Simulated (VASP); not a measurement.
# FeSi (P6/mmm) in VASP: single point with PBE

Aim: the single point of FeSi with PBE.

Everything below comes from runs of VASP 6.6.1. Logs are shortened: lines on timing, memory, paths and dates and some standing lists are left out, and cuts for length are marked.

## Step 1: The cell of the first run

The structure is hexagonal, space group P6/mmm (No. 191). Conventional cell: a = 4.834 Å, b = 4.834 Å, c = 3.858 Å, α = 90.00°, β = 90.00°, γ = 120.00°. Fe (site symmetry mmm) has 6 Si at 2.38 to 2.42 Å and 4 Fe at 2.42 Å within 3.1 Å. Within 3.2 Å of Si (site symmetry 6/mmm) lie 6 Fe at 2.42 Å. Within 3.1 Å of Si (site symmetry -6m2) lie 6 Fe at 2.38 Å and 3 Si at 2.79 Å.

## Step 2: Single point, PBE, collinear spin, ferromagnetic start

File INCAR:

```
SYSTEM = FeSi
ALGO = Normal ; EDIFF = 1E-6
ENCUT = 520 ; GGA = PE
ISIF = 2 ; ISMEAR = 0
ISPIN = 2 ; LASPH = .True.
LCHARG = .False. ; LMAXMIX = 4
LORBIT = 11 ; LREAL = .False.
LWAVE = .False. ; MAGMOM = 1.35 1.35 1.35 0 0 0
NBANDS = 31 ; NELM = 150
PREC = Accurate ; SIGMA = 0.1
```

File KPOINTS:

```
k-points
0
Gamma
  9 9 10
  0 0 0
```

File POSCAR:

```
FeSi
1.0
    4.8335892410      0.0000000000      0.0000000000
   -2.4167946205      4.1860110741      0.0000000000
    0.0000000000      0.0000000000      3.8582436906
Fe Si
3 3
Direct
    0.5000000000      0.0000000000      0.0000000000
    0.5000000000      0.5000000000      0.0000000000
    0.0000000000      0.5000000000      0.0000000000
    0.0000000000      0.0000000000      0.0000000000
    0.3333333333      0.6666666667      0.5000000000
    0.6666666667      0.3333333333      0.5000000000
```

Potentials or basis: VASP PAW PBE potentials, release 64 (Fe, Si).

On the command line:

```console
> cat potpaw_PBE.64/Fe/POTCAR potpaw_PBE.64/Si/POTCAR > POTCAR
> mpirun -np 1 vasp_std > vasp.out
```

OUTCAR:

```text
SYSTEM = FeSi
   EDIFF = 1E-6
   ENCUT = 520
   GGA = PE
   ISIF = 2
   ISMEAR = 0
   ISPIN = 2
   LASPH = .True.
   LORBIT = 11
   LREAL = .False.
   NELM = 150
   PREC = Accurate

 ion  position               nearest neighbor table
   1  0.500  0.000  0.000-   5 2.38   6 2.38   5 2.38   6 2.38   2 2.42   3 2.42   2 2.42   3 2.42
                             4 2.42   4 2.42
   2  0.500  0.500  0.000-   5 2.38   6 2.38   5 2.38   6 2.38   1 2.42   4 2.42   1 2.42   4 2.42
                             3 2.42   3 2.42
   3  0.000  0.500  0.000-   5 2.38   6 2.38   5 2.38   6 2.38   1 2.42   4 2.42   4 2.42   1 2.42
                             2 2.42   2 2.42
   4  0.000  0.000  0.000-   2 2.42   3 2.42   3 2.42   2 2.42   1 2.42   1 2.42
   5  0.333  0.667  0.500-   1 2.38   1 2.38   3 2.38   3 2.38   2 2.38   2 2.38   6 2.79   6 2.79
                             6 2.79
   6  0.667  0.333  0.500-   1 2.38   1 2.38   3 2.38   3 2.38   2 2.38   2 2.38   5 2.79   5 2.79
                             5 2.79

  LATTYP: Found a hexagonal cell.
 ALAT       =     4.8335892410
 C/A-ratio  =     0.7982150527

  Lattice vectors:

 A1 = (   4.8335892410,   0.0000000000,   0.0000000000)
 A2 = (  -2.4167946205,   4.1860110741,   0.0000000000)
 A3 = (   0.0000000000,   0.0000000000,   3.8582436906)

Analysis of symmetry for initial positions (statically):
=====================================================================
 Subroutine PRICEL returns:
 Original cell was already a primitive cell.

 Routine SETGRP: Setting up the symmetry group for a
 hexagonal supercell.

 Subroutine GETGRP returns: Found 24 space group operations
 (whereof 24 operations were pure point group operations)
 out of a pool of 24 trial point group operations.

The static configuration has the point symmetry D_6h.

Analysis of symmetry for dynamics (positions and initial velocities):
=====================================================================
 Subroutine PRICEL returns:
 Original cell was already a primitive cell.

 Routine SETGRP: Setting up the symmetry group for a
 hexagonal supercell.

 Subroutine GETGRP returns: Found 24 space group operations
 (whereof 24 operations were pure point group operations)
 out of a pool of 24 trial point group operations.

The dynamic configuration has the point symmetry D_6h.

Analysis of structural, dynamic, and magnetic symmetry:
=====================================================================
 Subroutine PRICEL returns:
 Original cell was already a primitive cell.

 Routine SETGRP: Setting up the symmetry group for a
 hexagonal supercell.

 Subroutine GETGRP returns: Found 24 space group operations
 (whereof 24 operations were pure point group operations)
 out of a pool of 24 trial point group operations.

The overall configuration has the point symmetry D_6h.

 Subroutine INISYM returns: Found 24 space group operations
 (whereof 24 operations are pure point group operations),
 and found     1 'primitive' translations

----------------------------------------------------------------------------------------

                                     Primitive cell

  volume of cell :      78.0656

  direct lattice vectors                    reciprocal lattice vectors
     4.833589241  0.000000000  0.000000000     0.206885598  0.119445456  0.000000000
    -2.416794621  4.186011074  0.000000000     0.000000000  0.238890911  0.000000000
     0.000000000  0.000000000  3.858243691     0.000000000  0.000000000  0.259185287

  length of vectors
     4.833589241  4.833589241  3.858243691     0.238890911  0.238890911  0.259185287

  position of ions in fractional coordinates (direct lattice)
     0.500000000  0.000000000  0.000000000
     0.500000000  0.500000000  0.000000000
     1.000000000  0.500000000  0.000000000
     0.000000000  0.000000000  0.000000000
     0.333333333  0.666666667  0.500000000
     0.666666667  0.333333333  0.500000000

  ion indices of the primitive-cell ions
   primitive index   ion index
                 1           1
                 2           2
                 3           3
                 4           4
                 5           5
                 6           6

[... 54 lines left out ...]
   number of dos      NEDOS =    301   number of ions     NIONS =      6
   total plane-waves  NPLWV =  38880
   dimension x,y,z NGX =    36 NGY =   36 NGZ =   30
   dimension x,y,z NGXF=    72 NGYF=   72 NGZF=   60
   ions per type =               3   3
   NGX,Y,Z   is equivalent  to a cutoff of  12.38, 12.38, 12.93 a.u.
   NGXF,Y,Z  is equivalent  to a cutoff of  24.76, 24.76, 25.85 a.u.
 SYSTEM =  FeSi
   PREC   = accura    normal or accurate (medium, high low for compatibility)
   ISTART =      0    job   : 0-new  1-cont  2-samecut
   ICHARG =      2    charge: 1-file 2-atom 10-const
   ISPIN  =      2    spin polarized calculation?
   LNONCOLLINEAR =      F non collinear calculations
   LSORBIT =      F    spin-orbit coupling
   LASPH  =      T    aspherical Exc in radial PAW
   ENCUT  =  520.0 eV  38.22 Ry    6.18 a.u.   8.99  8.99  7.17*2*pi/ulx,y,z
   NELM   =    150;   NELMIN=  2; NELMDL= -5     # of ELM steps
   EDIFF  = 0.1E-05   stopping-criterion for ELM
   LREAL  =      F    real-space projection
   EDIFFG = 0.1E-04   stopping-criterion for IOM
   NSW    =      0    number of steps for IOM
   IBRION =     -1    ionic relax: 0-MD 1-quasi-New 2-CG
   NFREE  =      0    steps in history (QN), initial steepest desc. (CG)
   ISIF   =      2    stress and relaxation
   ISYM   =      2    0-nonsym 1-usesym 2-fastsym
   POTIM  = 0.5000    time-step for ionic-motion
   TEBEG  =    0.0;   TEEND  =   0.0 temperature during run
   PSTRESS=    0.0 pullay stress
   NELECT =      36.0000    total number of electrons
   NUPDOWN=      -1.0000    fix difference up-down
   EMIN   =  10.00;   EMAX   =-10.00  energy-range for DOS
   EFERMI =   0.00;   METHOD = LEGACY
   ISMEAR =     0;   SIGMA  =   0.10  broadening in eV -4-tet -1-fermi 0-gaus
   EFERMI_NEDOS =   21; number of points for ismear=-14 and -15
   IALGO  =     38    algorithm
   IMIX   =      4    mixing-type and parameters
     AMIX     =   0.40;   BMIX     =  1.00
     AMIX_MAG =   1.60;   BMIX_MAG =  1.00
  volume/ion in A,a.u.               =      13.01        87.80
  Fermi-wavevector in a.u.,A,eV,Ry     =   1.264802  2.390128 21.765554  1.599723
  Thomas-Fermi vector in A             =   2.398088
   LORBIT       =     11    0 simple, 1 ext, 2 COOP (PROOUT), +10 PAW based schemes
   GGA     = PE    functional components
   LHFCALC =     F    Hartree Fock is set to
   AEXX    =    0.0000 exact exchange contribution
   IVDW    =     0    specifies the selected vdW correction
   LEPSILON=     F    determine dielectric tensor
   LRPA    =     F    only Hartree local field effects (RPA)
 spin polarized calculation
 Gauss-broadening in eV      SIGMA  =   0.10
  energy-cutoff  :      520.00
  volume of cell :       78.07
 maximum number of plane-waves:      2127
 NGX is ok and might be reduce to    36
   NGX = 17   NGY = 17   NGZ = 15

 number of electron      36.0000006 magnetization       3.3649023

 Free energy of the ion-electron system (eV)
  ---------------------------------------------------
  ext. energy  EPLUGINS =         0.00000000
  ---------------------------------------------------
  free energy    TOTEN  =       -42.90690415 eV

  energy without entropy =      -42.88372544  energy(sigma->0) =      -42.89531480

 E-fermi :   8.0532     XC(G=0): -11.7950

 val. band max:        8.0529793867   @ k =   0.2222   0.2222   0.3000
 cond. band min:       8.0549376570   @ k =   0.3333   0.3333   0.4000
 fundamental gap:      0.0019582703
 Fermi energy:         8.0532474171

 spin component 1

 k-point     1 :       0.0000    0.0000    0.0000
  band No.  band energies     occupation
      1      -4.1394      1.00000
      2       0.3201      1.00000
      3       2.6266      1.00000
      4       2.9085      1.00000
      5       2.9876      1.00000
      6       2.9876      1.00000
[... 781 lines left out ...]
     29      15.1057      0.00000
     30      15.1057      0.00000

 [... further k-points ...]

 spin component 2

 k-point     1 :       0.0000    0.0000    0.0000
  band No.  band energies     occupation
      1      -4.1576      1.00000
      2       0.4871      1.00000
      3       2.5762      1.00000
      4       3.2005      1.00000
      5       3.2005      1.00000
      6       3.6441      1.00000
[... 781 lines left out ...]
     29      15.2546      0.00000
     30      15.2546      0.00000

 [... further k-points ...]

 [bands above 30 left out]

------------------------ aborting loop because EDIFF is reached ----------------------------------------

  FORCE on cell =-STRESS in cart. coord.  units (eV):
  Direction    XX          YY          ZZ          XY          YZ          ZX
  --------------------------------------------------------------------------------------
  -------------------------------------------------------------------------------------
  Total        0.0150726      0.0150726     -0.0334629      0.0000000     -0.0000000      0.0000000
  in kB        0.3093416      0.3093416     -0.6867745      0.0000000     -0.0000000      0.0000000
  external PRESSURE =      -0.0226971 kB  Pullay stress =       0.0000000 kB

 VOLUME and BASIS-vectors are now :
 -----------------------------------------------------------------------------
  energy-cutoff  :      520.00
  volume of cell :       78.07
      direct lattice vectors                 reciprocal lattice vectors
     4.833589241  0.000000000  0.000000000     0.206885598  0.119445456  0.000000000
    -2.416794621  4.186011074  0.000000000     0.000000000  0.238890911  0.000000000
     0.000000000  0.000000000  3.858243691     0.000000000  0.000000000  0.259185287

 POSITION                                       TOTAL-FORCE (eV/Angst)
 -----------------------------------------------------------------------------------
      2.41679      0.00000      0.00000        -0.000000      0.000000     -0.000000
      1.20840      2.09301      0.00000        -0.000000      0.000000     -0.000000
     -1.20840      2.09301      0.00000        -0.000000      0.000000     -0.000000
      0.00000      0.00000      0.00000        -0.000000      0.000000     -0.000000
     -0.00000      2.79067      1.92912         0.000000      0.000000      0.000000
      2.41679      1.39534      1.92912        -0.000000     -0.000000     -0.000000
 -----------------------------------------------------------------------------------
    total drift:                                0.000000      0.000000     -0.000000

  FREE ENERGIE OF THE ION-ELECTRON SYSTEM (eV)
  ---------------------------------------------------
  free  energy   TOTEN  =       -42.9069041527 eV

  energy  without entropy=      -42.8837254405  energy(sigma->0) =      -42.89531480

 total charge

# of ion       s       p       d       tot
------------------------------------------
    1        0.488   0.680   6.480   7.648
    2        0.488   0.680   6.480   7.648
    3        0.488   0.680   6.480   7.648
    4        0.781   0.792   0.000   1.572
    5        0.756   0.854   0.000   1.610
    6        0.756   0.854   0.000   1.610
--------------------------------------------------
tot          3.755   4.540  19.441  27.736

 magnetization (x)

# of ion       s       p       d       tot
------------------------------------------
    1        0.004   0.004   1.195   1.203
    2        0.004   0.004   1.195   1.203
    3        0.004   0.004   1.195   1.203
    4       -0.006  -0.062   0.000  -0.068
    5       -0.010  -0.031   0.000  -0.041
    6       -0.010  -0.031   0.000  -0.041
--------------------------------------------------
tot         -0.014  -0.113   3.585   3.458
```

It took 4.9 min on 1 thread of AMD EPYC 9R14, shared host; peak memory 0.35 GiB.

What came out:

- Free energy: -42.9069 eV
- Pressure: 0.0 GPa
- Net moment: 3.36 μB per cell
- Site moments: Fe +1.20; Si -0.07, -0.04 μB
- Valence electrons inside the program's atomic spheres: Fe 7.65; Si 1.57, 1.61

Stress tensor (GPa, compression positive):
```
 0.03  0.00  0.00
 0.00  0.03  0.00
 0.00  0.00 -0.07
```

Levels at points of the mesh, in eV from the Fermi level:
Spin up:
| k point | band 15 | band 16 | band 17 | band 18 | band 19 | band 20 | band 21 | band 22 | band 23 | band 24 |
| --- | --- | --- | --- | --- | --- | --- | --- | --- | --- | --- |
| (0.00, 0.00, 0.00) | -1.33 | -1.33 | -1.06 | -1.01 | -1.01 | 0.57 | 0.64 | 1.80 | 1.80 | 3.17 |
| (0.00, 0.00, 0.50) | -1.61 | -1.61 | -1.24 | -1.24 | -1.12 | -1.09 | -1.09 | -0.22 | 0.64 | 1.57 |
Spin down:
```csv
k point,band 14,band 15,band 16,band 17,band 18,band 19
"(0.00, 0.00, 0.00)",-1.84,0.13,0.13,0.40,0.40,0.42
"(0.00, 0.00, 0.50)",-1.79,-0.83,-0.83,-0.39,0.23,0.23
```
